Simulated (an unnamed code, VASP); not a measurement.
Ag: VASP beside the unnamed code

The input INCAR:

```
PREC     = Accurate       # precision mode
ENCUT    = 520            # plane-wave cutoff, eV
EDIFF    = 1E-6           # SCF threshold, eV
ISMEAR   = -1             # smearing method
SIGMA    = 0.05           # smearing width, eV
LREAL    = False          # projectors in reciprocal space
LASPH    = True           # aspherical terms in the spheres
NELM     = 60             # most SCF steps
ALGO     = Normal         # electronic algorithm
ISIF     = 2              # what is computed and relaxed
LWAVE    = False          # write WAVECAR
LCHARG   = False          # write CHGCAR
NBANDS   = 24             # bands
```

Contents of KPOINTS:

```
Automatic mesh
0
Gamma
  13 13 1
```

Contents of POSCAR:

```
Ag
1.0
    2.8284417087      0.0000000000      0.0000000000
   -1.4142208543      2.4495023729      0.0000000000
    0.0000000000      0.0000000000     20.6188000000
Ag
3
Direct
    0.1666666667      0.3333333333      0.3883709467
    0.5000000000      1.0000000000      0.4999999966
    0.8333333333      0.6666666667      0.6116290563
```

Input for the unnamed code:

```yaml
crystal:
  lattice:
    - [2.8284417087, 0.0, 0.0]
    - [-1.4142208543, 2.4495023729, 0.0]
    - [0.0, 0.0, 20.6188]
  atoms:
    - { symbol: Ag, position: [0.1666666667, 0.3333333333, 0.3883709467] }
    - { symbol: Ag, position: [0.5, 1.0, 0.4999999966] }
    - { symbol: Ag, position: [0.8333333333, 0.6666666667, 0.6116290563] }
kpoints:
  mp_grid: { grid: [13, 13, 1] }
scf:
  occupations: { method: fermi_dirac, width: 0.05 }
hamiltonian:
  xc: lda
  pseudopotentials: { kind: paw }
output:
  forces: true
  stress: true
  eigenvalues: true
  core_levels:
    shells: { Ag: ["3d"] }
    counted_from: fermi_level
    add_spin: false
  write_density: true
  write_potential: true
  elf: true
  volumetric_format: npy
```

Alike in both runs: task single point; functional LDA; k mesh 13 × 13 × 1; occupations fermi-dirac, width 0.05 eV; no spin polarisation.

|  | VASP | unnamed code |
| --- | --- | --- |
| version | VASP 6.6.1 | unnamed code |
| potentials or method | VASP PAW LDA potentials, release 64 (Ag) | PAW with the unnamed code's default frozen-core files, scalar-relativistic |
| plane-wave cutoff (eV) | 520 | 420 |
| valence electrons in the cell | 33 | 57 |

```tsv
	VASP	unnamed code	unnamed code less VASP
rms of the force components (eV/Å)	0.004	0.000	-0.0039
```

LDA's correlation is that of Perdew and Zunger in VASP and of Perdew and Wang (1992) in the unnamed code. Atom by atom the forces differ by 0.004 eV/Å (rms over components). VASP's potentials hold 33 valence electrons a cell and the unnamed code's 57, so a difference there can come from the potentials and not from the codes. The unnamed code's warnings: xc potential rough in thin density.

Time and hardware:

|  | VASP | unnamed code |
| --- | --- | --- |
| wall time | not given | 17 s |
| run on | 1 core | 1 thread |
| processor | Intel Xeon Platinum 8488C (Sapphire Rapids) | Intel Xeon Platinum 8488C (Sapphire Rapids) |
| launch command | `mpirun -np 1 vasp_std > vasp.out` | `dft run input.yaml --threads 1 --pin off --max-ram 3584MiB --backend cpu --events-out ev --progress --plain --runs-dir out` |

Each time is that of a single run on a shared host, so it is rough. A run may also have computed things that aren't shown. The unnamed code was a development build. These times show the scale of the cost.
